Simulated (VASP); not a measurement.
# Sn8O15 (a cell with a defect) in VASP: a series of runs, part 2 of 2

VASP 6.6.1.

## (3) Single point, r2SCAN

POSCAR

```
Sn8O15
1.0
    0.0000000000      5.7509120000      5.2471140000
    4.7351460000      0.0000000000      5.2471140000
    4.7351460000      5.7509120000      0.0000000000
Sn O
8 15
Direct
    0.4672517888      0.2874861490      0.1975818932
    0.5102653878      0.7086496196      0.3007465004
    0.0355172046      0.2112372970      0.3019141454
    0.4551310034      0.2880813606      0.7062187095
    0.9338172678      0.7876978355      0.7684351749
    0.0420322324      0.2141024733      0.7900439670
    0.5553534544      0.7036870391      0.7592526464
    0.9836579152      0.7961842990      0.2205131798
    0.9739596418      0.1178918026      0.6278017832
    0.8012367751      0.1144936626      0.1000230598
    0.3531947336      0.2249396466      0.5347710360
    0.3808008097      0.0414572164      0.2184538825
    0.1314676323      0.4627212876      0.2492179008
    0.1397367445      0.2792021236      0.9636157325
    0.7051934751      0.3720646138      0.3852478323
    0.5320331308      0.3892996247      0.8606242425
    0.4846427752      0.6033568375      0.1090435827
    0.2921845048      0.6182716050      0.6088675371
    0.6760934685      0.7578948154      0.4080650093
    0.8871383881      0.5436662409      0.6996082009
    0.6127410133      0.9600197462      0.7549514500
    0.2146664882      0.8723409601      0.8924227874
    0.0382673914      0.8930003493      0.3915957329
```

INCAR.step1

```
  ALGO = Normal
  EDIFF = 1E-5
  ENCUT = 580
  GGA = PE
  GGA_COMPAT = False
  ISMEAR = 0
  LASPH = True
  LCHARG = False
  LREAL = False
  LWAVE = True
  NBANDS = 118
  NELECT = 204.0
  NELM = 120
  PREC = Accurate
  SIGMA = 0.05
```

INCAR.step2

```
  ALGO = Normal
  EDIFF = 1E-6
  ENCUT = 580
  GGA_COMPAT = False
  ISIF = 2
  ISMEAR = 0
  ISTART = 1
  LASPH = True
  LCHARG = True
  LELF = True
  LMIXTAU = True
  LREAL = False
  LVHAR = True
  LWAVE = False
  METAGGA = R2SCAN
  NBANDS = 118
  NELECT = 204.0
  NELM = 120
  PREC = Accurate
  SIGMA = 0.05
```

KPOINTS

```
k-points
0
Gamma
  1 1 1
```

Potentials or basis: VASP PAW PBE potentials, release 64 (Sn_d, O).

The run is started by

```bash
cat potpaw_PBE.64/Sn_d/POTCAR potpaw_PBE.64/O/POTCAR > POTCAR
cp INCAR.step1 INCAR
mpirun -np 1 vasp_gam > vasp.out
cp INCAR.step2 INCAR
mpirun -np 1 vasp_gam > vasp.out
```

OUTCAR:

```text
EDIFF = 1E-6
   ENCUT = 580
   ISIF = 2
   ISMEAR = 0
   ISTART = 1
   LASPH = True
   LREAL = False
   METAGGA = R2SCAN
   NELECT = 204.0
   NELM = 120
   PREC = Accurate

 ion  position               nearest neighbor table
   1  0.467  0.287  0.198-  11 2.05  10 2.05  12 2.08  17 2.09  16 2.11  13 2.13   3 3.27   7 3.33
                             2 3.58   6 3.61   8 3.66   2 3.70   4 3.71   6 3.72   4 3.74
   2  0.510  0.709  0.301-  18 1.99  17 2.00  12 2.01  19 2.07  15 2.14   4 3.21   5 3.46   1 3.58
                             7 3.61   3 3.62   1 3.70   8 3.71   5 3.73
   3  0.036  0.211  0.302-  15 2.04   9 2.05  23 2.05  14 2.07  13 2.07  12 2.13   1 3.27   5 3.47
                             8 3.48   2 3.62   4 3.63   6 3.67   4 3.72   8 3.75
   4  0.455  0.288  0.706-  21 1.99  16 2.03  18 2.06  14 2.10  11 2.11  15 2.12   6 3.18   2 3.21
                             7 3.61   3 3.63   7 3.68   1 3.71   3 3.72   1 3.74   5 3.74   5 3.75
   5  0.934  0.788  0.768-  18 2.17  21 2.21   9 2.22  20 2.23  23 2.31   7 3.32   2 3.46   3 3.47
                             6 3.60   8 3.63   6 3.65   2 3.73   4 3.74   4 3.75
   6  0.042  0.214  0.790-   9 2.00  20 2.03  11 2.07  10 2.08  14 2.11  22 2.14   4 3.18   8 3.29
                             5 3.60   1 3.61   5 3.65   3 3.67   7 3.68   1 3.72
   7  0.555  0.704  0.759-  21 2.06  22 2.07  20 2.08  16 2.09  19 2.14  17 2.19   5 3.32   1 3.33
                             8 3.51   4 3.61   2 3.61   4 3.68   6 3.68   8 3.69
   8  0.984  0.796  0.221-  23 1.98  13 2.02  19 2.07  22 2.08  10 2.10   6 3.29   3 3.48   7 3.51
                             5 3.63   1 3.66   7 3.69   2 3.71   3 3.75
   9  0.974  0.118  0.628-   6 2.00   3 2.05   5 2.22
  10  0.801  0.114  0.100-   1 2.05   6 2.08   8 2.10
  11  0.353  0.225  0.535-   1 2.05   6 2.07   4 2.11
  12  0.381  0.041  0.218-   2 2.01   1 2.08   3 2.13
  13  0.131  0.463  0.249-   8 2.02   3 2.07   1 2.13
  14  0.140  0.279  0.964-   3 2.07   4 2.10   6 2.11
  15  0.705  0.372  0.385-   3 2.04   4 2.12   2 2.14
  16  0.532  0.389  0.861-   4 2.03   7 2.09   1 2.11
  17  0.485  0.603  0.109-   2 2.00   1 2.09   7 2.19
  18  0.292  0.618  0.609-   2 1.99   4 2.06   5 2.17
  19  0.676  0.758  0.408-   8 2.07   2 2.07   7 2.14
  20  0.887  0.544  0.700-   6 2.03   7 2.08   5 2.23
  21  0.613  0.960  0.755-   4 1.99   7 2.06   5 2.21
  22  0.215  0.872  0.892-   7 2.07   8 2.08   6 2.14
  23  0.038  0.893  0.392-   8 1.98   3 2.05   5 2.31

[... 188 lines left out ...]
  energy-cutoff  :      580.00
  volume of cell :      285.77
 maximum number of plane-waves:      4533
 NGX is ok and might be reduce to    64

 number of electron     204.0000001 magnetization

 Free energy of the ion-electron system (eV)
  ---------------------------------------------------
  ext. energy  EPLUGINS =         0.00000000
  ---------------------------------------------------
  free energy    TOTEN  =      -310.96517007 eV

  energy without entropy =     -310.96517007  energy(sigma->0) =     -310.96517007

 E-fermi :   8.8706     XC(G=0): -12.0559

 val. band max:        8.5932317482   @ k =   0.0000   0.0000   0.0000
 cond. band min:      10.3170540703   @ k =   0.0000   0.0000   0.0000
 fundamental gap:      1.7238223221
 Fermi energy:         8.8706389040

 k-point     1 :       0.0000    0.0000    0.0000
  band No.  band energies     occupation
      1     -15.8828      2.00000
      2     -15.8184      2.00000
      3     -15.7286      2.00000
      4     -15.6809      2.00000
      5     -15.6301      2.00000
      6     -15.5675      2.00000
[... 106 lines left out ...]
    113      14.0907      0.00000
    114      14.3702      0.00000
 [bands above 114 left out]

------------------------ aborting loop because EDIFF is reached ----------------------------------------

  FORCE on cell =-STRESS in cart. coord.  units (eV):
  Direction    XX          YY          ZZ          XY          YZ          ZX
  --------------------------------------------------------------------------------------
  -------------------------------------------------------------------------------------
  Total       43.9128041     38.4159756     44.0115726     -0.2025554      2.3475279      3.2467615
  in kB      246.1960955    215.3782567    246.7498388     -1.1356223     13.1613597     18.2028912
  external PRESSURE =     236.1080637 kB  Pullay stress =       0.0000000 kB

 VOLUME and BASIS-vectors are now :
 -----------------------------------------------------------------------------
  energy-cutoff  :      580.00
  volume of cell :      285.77
      direct lattice vectors                 reciprocal lattice vectors
     0.000000000  5.750912000  5.247114000    -0.105593365  0.086942732  0.095290478
     4.735146000  0.000000000  5.247114000     0.105593365 -0.086942732  0.095290478
     4.735146000  5.750912000  0.000000000     0.105593365  0.086942732 -0.095290478

 POSITION                                       TOTAL-FORCE (eV/Angst)
 -----------------------------------------------------------------------------------
      2.29687      3.82340      3.96020         0.017674     -0.021086      0.010676
      4.77964      4.66406      6.39579        -0.068745      0.074122      0.220303
      2.42985      1.94054      1.29475        -0.087216     -0.024294      0.018822
      4.70816      6.67882      3.89972        -0.031961     -0.025636      0.034581
      7.36852      9.78950      9.03299         0.020745      0.097503     -0.014853
      4.75478      4.78520      1.34397        -0.015218     -0.004536     -0.011083
[... 15 lines left out ...]
      8.35641      6.36677      5.70365        -0.087193     -0.024520     -0.017074
      6.08275      2.47210      4.88647        -0.065175      0.097964     -0.002091
 -----------------------------------------------------------------------------------
    total drift:                               -0.000975      0.000859     -0.000902

  FREE ENERGIE OF THE ION-ELECTRON SYSTEM (eV)
  ---------------------------------------------------
  free  energy   TOTEN  =      -310.9651700729 eV

  energy  without entropy=     -310.9651700729  energy(sigma->0) =     -310.96517007
```

OSZICAR.step1:

```text
N       E                     dE             d eps       ncg     rms          rms(c)
DAV:   1     0.490893276859E+04    0.49089E+04   -0.10441E+05   306   0.332E+03
DAV:   2     0.135276910259E+04   -0.35562E+04   -0.34217E+04   244   0.111E+03
DAV:   3     0.341545289293E+02   -0.13186E+04   -0.12802E+04   276   0.385E+02
DAV:   4    -0.140193786381E+03   -0.17435E+03   -0.17137E+03   272   0.156E+02
DAV:   5    -0.149004442248E+03   -0.88107E+01   -0.86751E+01   288   0.356E+01    0.313E+01
DAV:   6    -0.122736931385E+03    0.26268E+02   -0.10709E+02   384   0.739E+01    0.108E+01
DAV:   7    -0.123655608679E+03   -0.91868E+00   -0.13149E+01   256   0.114E+01    0.657E+00
DAV:   8    -0.123613160088E+03    0.42449E-01   -0.19724E+00   328   0.828E+00    0.202E+00
DAV:   9    -0.123513433473E+03    0.99727E-01   -0.47546E-01   344   0.507E+00    0.412E-01
DAV:  10    -0.123519931894E+03   -0.64984E-02   -0.73384E-02   312   0.114E+00    0.277E-01
DAV:  11    -0.123520818553E+03   -0.88666E-03   -0.55157E-03   320   0.454E-01    0.165E-01
DAV:  12    -0.123521023976E+03   -0.20542E-03   -0.18395E-03   336   0.239E-01    0.419E-02
DAV:  13    -0.123521050923E+03   -0.26948E-04   -0.19450E-04   288   0.696E-02    0.179E-02
DAV:  14    -0.123521057419E+03   -0.64956E-05   -0.39892E-05   208   0.268E-02
   1 F= -.12352106E+03 E0= -.12352106E+03  d E =-.484272E-13
```

Run time: 5 min. Hardware: 1 thread of Intel Xeon 8481C, shared host; peak memory 0.54 GiB.

Results:

- Free energy: -310.9652 eV
- Largest force: 0.827 eV/Å

Forces in eV/Å, atoms in the order of the input:
```
Sn   0.018 -0.021  0.011
Sn  -0.069  0.074  0.220
Sn  -0.087 -0.024  0.019
Sn  -0.032 -0.026  0.035
Sn   0.021  0.098 -0.015
Sn  -0.015 -0.005 -0.011
Sn   0.069  0.059 -0.064
Sn  -0.011 -0.089 -0.109
O   -0.054 -0.018 -0.029
O   -0.067 -0.033 -0.067
O    0.016 -0.062  0.033
O   -0.080 -0.054  0.097
O   -0.048 -0.076 -0.027
O   -0.032 -0.014 -0.023
O   -0.068 -0.028  0.027
O   -0.012 -0.031  0.054
O    0.003 -0.008  0.066
O    0.067 -0.014 -0.001
O    0.692  0.371 -0.260
O   -0.009 -0.082  0.014
O   -0.149 -0.092  0.048
O   -0.087 -0.025 -0.017
O   -0.065  0.098 -0.002
```

Levels at points of the mesh, in eV from the Fermi level:
```tsv
k point	band 100	band 101	band 102	band 103	band 104	band 105
(0.00, 0.00, 0.00)	-3.56	-3.18	-0.28	1.45	1.82	2.18
```

Caveat: the k points lie up to 1.05 Å⁻¹ apart, too coarse for converged energies, forces and pressures; the cell carries a net charge on a neutralising background, which shifts energy and pressure; the cell is charged against a uniform background, so pressure and absolute levels hang on convention; the PAW data sets were made with another functional, which shifts forces and pressure a little; spin-orbit coupling is left out, which moves the levels of the heavy elements.
